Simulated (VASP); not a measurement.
A run of VASP 6.6.1 is set up as follows.

File INCAR:

```
SYSTEM = CsCl
PREC = Accurate ; ENCUT = 500
EDIFF = 1E-6 ; ISMEAR = 0
SIGMA = 0.05 ; LREAL = .FALSE.
LASPH = .TRUE. ; NELM = 120
ALGO = Normal ; ISIF = 2
LWAVE = .FALSE. ; LCHARG = .TRUE.
GGA = PS ; LELF = .TRUE.
LVHAR = .TRUE. ; NBANDS = 15
GGA_COMPAT = .FALSE.
```

The input KPOINTS:

```
regular mesh
0
G
  6 6 6
  0 0 0
```

Contents of POSCAR:

```
CsCl
1.0
    0.0000000000      3.6504000000      3.7908000000
    3.6504000000      0.0000000000      3.7908000000
    3.6504000000      3.6504000000      0.0000000000
Cs Cl
1 1
Direct
    0.0000000000      0.0000000000      0.0000000000
    0.5000000000      0.5000000000      0.5000000000
```

Potentials or basis: VASP PAW PBE potentials, release 64 (Cs_sv, Cl).

Run with:

```console
$ cat potpaw_PBE.64/Cs_sv/POTCAR potpaw_PBE.64/Cl/POTCAR > POTCAR
$ mpirun -np 1 vasp_std > vasp.out
```

Q: Predict the band gap on the k mesh.

A: 4.38 eV.

Q: Estimate the pressure.

A: -1.7 GPa.

Stress tensor (GPa, compression positive):
```
-1.69  0.00  0.00
 0.00 -1.69  0.00
 0.00  0.00 -1.84
```

Caveat: the cell differs from its parent crystal (strain +0.040 along x and y, +0.080 along z); the PAW data sets were made with another functional, which shifts forces and pressure a little; spin-orbit coupling is left out, which moves the levels of the heavy elements. A k mesh can miss the band edges.

The PBEsol single point behind this (2 atoms in its input) needed 34 s of wall time on one MPI rank of Intel Xeon 6975P-C (Granite Rapids). The host was shared, so the time is rough.
